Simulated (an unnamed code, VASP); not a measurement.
# Two plane-wave programs on GeHSe2

```
Ge Se H
1.0
     3.49097    0.00000    0.00000
    -1.74549    3.02327    0.00000
     0.00000    0.00000   20.36950
Ge Se H
1 2 1
Direct
  0.00000 0.00000 0.27908
  0.33333 0.66667 0.36179
  0.33333 0.66667 0.19637
  0.77778 0.22222 0.48796
```

Alike in both runs: task single point; functional PBE; dispersion D3(BJ); k mesh 9 × 9 × 1; occupations gaussian, width 0.1 eV; collinear spin.

```csv
,VASP,unnamed code
version,VASP 6.6.1,unnamed code
potentials or method,"VASP PAW PBE potentials, release 64 (Ge_d, Se, H)","scalar-relativistic, plane waves, PAW"
plane-wave cutoff (eV),410,420
valence electrons in the cell,27,47
```

```csv
,VASP,unnamed code,unnamed code less VASP
gap on the k mesh at the Fermi level (eV),none,none,-
rms of the force components (eV/Å),0.029,0.033,+0.0038
net moment per atom (μB),0.24,0.24,0.000
size of the moment on the site where the two differ most (μB),0.37,0.86,+0.486
"work function, face that differs most (eV)",5.43,5.43,-0.001
```

Site moments also hang on the region over which each program counts them. Atom by atom the forces differ by 0.007 eV/Å (rms over components). A gap of «none» marks a metal or a gap that the smearing closes. VASP's potentials hold 27 valence electrons a cell and the unnamed code's 47, so a difference there can come from the potentials and not from the codes.

Run times:

- unnamed code: 38 s of wall time on 1 thread of an Arm Neoverse V2, started by `dft run input.yaml --threads 1 --pin off --max-ram 3072MiB --backend cpu --events-out ev --progress --plain --runs-dir out`.

Each time is that of a single run on a shared host, so it is rough. A run may also have computed things that aren't shown. The unnamed code was a development build.
